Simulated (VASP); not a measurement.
BiO: single point with LDA

BiO:

```xyz
2
Lattice="1.9999 1.1546 3.1223 -1.9999 1.1546 3.1223 0.0000 -2.3093 3.1223" Properties=species:S:1:pos:R:3 pbc="T T T"
Bi    0.0000    0.0000    0.0681
O     0.0000    0.0000    2.5078
```

```
Program             : VASP 6.6.1
Task                : single point
Functional          : LDA
Potentials or basis : VASP PAW LDA potentials, release 64 (Bi_d, O)
Cutoff              : 600 eV
k mesh              : 6 × 6 × 6
Occupations         : gaussian, width 0.1 eV
Spin                : no spin polarisation
```

The pressure is -4.9 GPa and the largest force is 0.082 eV/Å. The band gap on the k mesh is zero (an odd number of electrons rules out a gap without spin polarisation).

Forces on the atoms (eV/Å):
```
Bi   0.000  0.000  0.082
O    0.000  0.000 -0.082
```

Stress tensor (GPa, compression positive):
```
-4.93  0.00  0.00
 0.00 -4.93  0.00
 0.00  0.00 -4.74
```

Levels at points of the mesh, in eV from the Fermi level:
```
           k point  band 6  band 7  band 8  band 9  band 10  band 11  band 12  band 13  band 14  band 15
(0.00, 0.00, 0.00)  -19.39  -10.26   -4.38   -4.38    -4.13     2.03     2.03     2.33     5.36     9.92
(0.50, 0.00, 0.00)  -18.65  -11.49   -4.91   -4.68    -4.60     0.20     2.44     2.76     6.63     8.97
(0.50, 0.50, 0.00)  -18.41  -11.55   -5.77   -5.49    -2.75    -1.97     3.14     3.15     4.48     8.53
(0.50, 0.50, 0.50)  -18.61  -11.09   -5.16   -4.92    -4.92     0.41     2.24     2.24     6.33     9.60
```

Wall time 15 s on 1 thread of Intel(R) Xeon(R) Platinum 8375C CPU @ 2.90GHz (Ice Lake), with other jobs on the host, peak memory 0.17 GiB.

Caveat: the cell stands under tension; spin-orbit coupling is left out, which moves the levels of the heavy elements; an odd number of electrons without spin polarisation forces a metal; a magnetic or distorted state may lie lower.
